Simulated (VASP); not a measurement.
Runs of VASP 6.6.1 on NaI. The structure is that of space group Fm-3m (No. 225), or close to it. The cells are those of the table. 

```csv
cell,gap on the mesh (eV),pressure (GPa)
"a = 4.600 Å, angles 59.3°, 2 atoms",3.32,-1.7
"a = 4.554, b = 4.554, c = 4.531 Å, angles 60.2, 60.2, 59.7°, 2 atoms",3.39,(b)
"a = 4.623, b = 4.623, c = 4.668 Å, angles 59.7, 59.7, 60.7°, 2 atoms",3.24,(a)
"a = 4.554 Å, angles 60.7°, 2 atoms",3.30,-1.7
"a = 4.600, b = 4.600, c = 4.623 Å, angles 59.8, 59.8, 60.3°, 2 atoms",3.29,-2.0
```

Alike in all rows: task electric field gradients; level LDA; potentials or basis VASP PAW LDA potentials, release 64 (Na_pv, I); no spin polarisation; k mesh 8 × 8 × 8; cutoff (eV) 400; smearing fermi-dirac 0.02 eV.

Task: Estimate the missing entries.

Result: (a) -2.2; (b) -1.5.

Caveats: spin-orbit coupling is left out, which moves the levels of the heavy elements.

A k mesh can miss the band edges, and the runs leave out spin-orbit coupling on I.

Timing: 5 timed runs behind this (inputs of 2 atoms) needed 46 to 52 s of wall time each (median 49 s), on one MPI rank of AMD EPYC 7R43 (Zen 3). Launch command: `mpirun -np 1 vasp_std > vasp.out`. The hosts were shared, so the times are rough.
